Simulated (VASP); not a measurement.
# Zr3WS2 (an interface model): single point with PBEsol

System: Zr3WS2 (an interface model).

```
Zr S W
1.0
     3.14585    0.00000    0.00000
    -1.57292    2.72438    0.00000
     0.00000    0.00000   25.44610
Zr S W
3 2 1
Cartesian
  0.0000 1.8163 7.0000
  1.5729 0.9081 9.4618
  0.0000 1.8163 12.0712
  0.0000 1.8163 14.7266
  0.0000 1.8163 17.8947
  3.1458 0.0000 16.3298
```

- Program: VASP 6.6.1
- Task: single point
- Functional: PBEsol
- Potentials or basis: VASP PAW PBE potentials, release 64 (Zr_sv, S, W_sv)
- Cutoff: 400 eV
- k mesh: 8 × 8 × 1
- Occupations: methfessel-paxton, width 0.1 eV
- Spin: no spin polarisation
- Dipole correction: yes
- Further INCAR settings: ALGO = Normal; EDIFF = 1e-06; NBANDS = 40; NELMDL = -8

```
Largest force          : 0.083 eV/Å
Band gap on the k mesh : zero (bands 31 and 32 overlap by 1.18 eV)
```

Forces on the atoms (eV/Å):
```
Zr   0.000  0.000 -0.039
Zr   0.000  0.000  0.012
Zr   0.000  0.000 -0.017
S    0.000  0.000 -0.018
S    0.000  0.000 -0.021
W    0.000  0.000  0.083
```

Levels at points of the mesh, in eV from the Fermi level:
```csv
k point,band 28,band 29,band 30,band 31,band 32,band 33,band 34,band 35
"(0.00, 0.00, 0.00)",-1.63,0.01,0.74,1.06,1.06,1.16,1.18,1.18
"(0.50, 0.00, 0.00)",-2.24,-1.45,-0.87,-0.07,1.12,1.33,1.63,1.79
```

Run time: 3.5 min on 1 thread of Intel(R) Xeon(R) Processor (Emerald Rapids), on a shared host, peak memory 0.33 GiB.

Caveat: the PAW data sets were made with another functional, which shifts forces and pressure a little; spin-orbit coupling is left out, which moves the levels of the heavy elements.
